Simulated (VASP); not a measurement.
Write the native input for VASP 6.6.1 that does the following.

* Task: single point
* Functional: PBE
* Potentials or basis: VASP PAW PBE potentials, release 64 (Ti_sv, P, N)
* Cutoff: 520 eV
* k mesh: 4 × 4 × 4
* Occupations: methfessel-paxton, width 0.1 eV
* Spin: no spin polarisation
* Dipole correction: no
* Further INCAR settings: ALGO = Normal; EDIFF = 1e-06; NBANDS = 78

The structure of Ti8PN6 (a cell with a defect) lies in POSCAR:

```
Ti8PN6
1.0
    0.0000000000      4.2465873500      4.2465873500
    4.2465873500      0.0000000000      4.2465873500
    4.2465873500      4.2465873500      0.0000000000
Ti P N
8 1 6
Direct
    0.0006148466      0.0031422879     -0.0147506680
    0.0006156708      0.0031433476      0.5135188141
   -0.0064465882      0.5052711326      0.0018504270
   -0.0722367103      0.5846401582      0.4950611695
    0.5027143737     -0.0039126712      0.0018618480
    0.5820546703     -0.0697211609      0.4950961388
    0.4969410320      0.4994286765      0.0133557832
    0.4969419739      0.4994296185      0.4927991179
    0.2426546106      0.2451038715      0.5073836524
    0.2419632320      0.7772867312      0.2416380297
    0.2573819658      0.7237463277      0.7606988233
    0.7747490464      0.2444580588      0.2416593409
    0.7212144123      0.2598656071      0.7607228425
    0.7478903030      0.7504262217      0.2197231384
    0.7478903030      0.7504262217      0.7844855705
```

The input as run:

INCAR

```
SYSTEM = Ti8PN6
ALGO = Normal
EDIFF = 1E-6
ENCUT = 520
GGA = PE
GGA_COMPAT = .FALSE.
ISIF = 2
ISMEAR = 1
LASPH = .TRUE.
LCHARG = .TRUE.
LELF = .TRUE.
LREAL = .FALSE.
LVHAR = .TRUE.
LWAVE = .FALSE.
NBANDS = 78
NELM = 120
PREC = Accurate
SIGMA = 0.1
```

KPOINTS

```
k-points
0
G
  4 4 4
  0 0 0
```

Potentials or basis: VASP PAW PBE potentials, release 64 (Ti_sv, P, N).

Run with:

```console
$ cat potpaw_PBE.64/Ti_sv/POTCAR potpaw_PBE.64/P/POTCAR potpaw_PBE.64/N/POTCAR > POTCAR
$ mpirun -np 1 vasp_std > vasp.out
```

It gave:

```json
{"Pressure": "25.5 GPa", "Largest force": "0.190 eV/Å", "Band gap on the k mesh": "zero (an odd number of electrons rules out a gap without spin polarisation)"}
```

Caveat: an odd number of electrons without spin polarisation forces a metal; a magnetic or distorted state may lie lower.

It took 15 min on 1 thread of Oxide Virtual Turin-like Processor, on a shared host, peak memory 0.42 GiB.
